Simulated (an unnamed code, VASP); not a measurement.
SnBr4Cl in VASP and in the unnamed code

```xyz
6
Lattice="3.9592 0.0000 0.0000 0.0000 3.9592 0.0000 0.0000 0.0000 11.5481" Properties=species:S:1:pos:R:3 pbc="T T T"
Sn    1.9796    1.9796    7.4684
Br    1.9796    1.9796    2.8100
Br    0.0000    0.0000    8.5928
Br    1.9796    1.9796   10.6041
Br    0.0000    0.0000    0.8721
Cl    0.0000    0.0000    4.2970
```

Change from the starting cell: species swapped into the Ta4SeS type (P4mm, No. 99).

Alike in both runs: task relaxation of cell and atoms; functional PBE; k mesh 4 × 4 × 2; occupations gaussian, width 0.1 eV; no spin polarisation.

```csv
,VASP,unnamed code
version,VASP 6.6.1,unnamed code
potentials or method,"VASP PAW PBE potentials, release 64 (Sn_d, Br, Cl), cutoff 600 eV","scalar-relativistic, plane waves, PAW"
valence electrons in the cell,49,49
```

```csv
,VASP,unnamed code,unnamed code less VASP
"gap on the k mesh at the Fermi level, each at its own relaxed structure (eV)",none,none,-
relaxed volume (Å³/atom),41.26,41.65,+0.396
relaxed length of the cell vector where the two differ most in proportion (Å),12.130,12.384,+0.2541
```

A gap of «none» marks a metal or a gap that the smearing closes.

The k mesh is coarse, so the values compare programs but aren't converged. Noted on VASP's run: the volume moved by over 15 %.

Time and hardware:

- unnamed code: 83 s of wall time on 1 thread of an Intel Xeon Platinum 8488C (Sapphire Rapids), started by `dft run input.yaml --threads 1 --pin off --max-ram 2560MiB --backend cpu --events-out ev --progress --plain --runs-dir out`.

Each time is that of a single run on a host shared with other jobs, which can slow it. The unnamed code's time covers its whole relaxation, of 16 steps. The unnamed code was a development build.
